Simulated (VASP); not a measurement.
Ir:

```xyz
1
Lattice="0.0000 1.9156 1.9156 1.9156 0.0000 1.9156 1.9156 1.9156 0.0000" Properties=species:S:1:pos:R:3 pbc="T T T"
Ir    0.0000    0.0000    0.0000
```

| Item | Value |
| --- | --- |
| Program | VASP 6.6.1 |
| Task | relaxation of cell and atoms |
| Functional | r2SCAN |
| Potentials or basis | VASP PAW PBE potentials, release 64 (Ir) |
| Cutoff | 550 eV |
| k mesh | 12 × 12 × 12 |
| Occupations | methfessel-paxton, width 0.1 eV |
| Spin | no spin polarisation |

At the start: pressure 6.1 GPa; volume 14.06 Å³/atom.

**Question.** How do energy, volume and symmetry change on relaxing?

**Answer.** Over 4 steps the energy falls by 4.1 meV/atom and the volume is 14.28 Å³/atom (+1.6 %); space group Fm-3m (No. 225, to 0.1 Å) before and after.

Step by step:
| step | energy change (eV) | largest force (eV/Å) | pressure (GPa) | volume (Å³) |
| --- | --- | --- | --- | --- |
| 1 | 0.0000 | 0.0000 | 6.14 | 14.06 |
| 2 | 0.0561 | 0.0000 | -19.92 | 15.18 |
| 3 | -0.0041 | 0.0000 | -0.16 | 14.28 |
| 4 | -0.0041 | 0.0000 | 0.00 | 14.28 |

Final structure:
```cif
data_structure
_symmetry_space_group_name_H-M 'P 1'
_symmetry_Int_Tables_number 1
_cell_length_a 2.7231
_cell_length_b 2.7231
_cell_length_c 2.7231
_cell_angle_alpha 60.000
_cell_angle_beta 60.000
_cell_angle_gamma 60.000
_cell_volume 14.28
loop_
_atom_site_label
_atom_site_type_symbol
_atom_site_fract_x
_atom_site_fract_y
_atom_site_fract_z
_atom_site_occupancy
Ir1 Ir 0.00000 0.00000 0.00000 1
```

Caveat: the PAW data sets were made with another functional, which shifts forces and pressure a little.

The r2SCAN cell relaxation behind this took 2.6 min on one MPI rank of Intel Xeon 8481C. The command was `mpirun -np 1 vasp_std > vasp.out`. The host was shared with other jobs, which can slow a run.
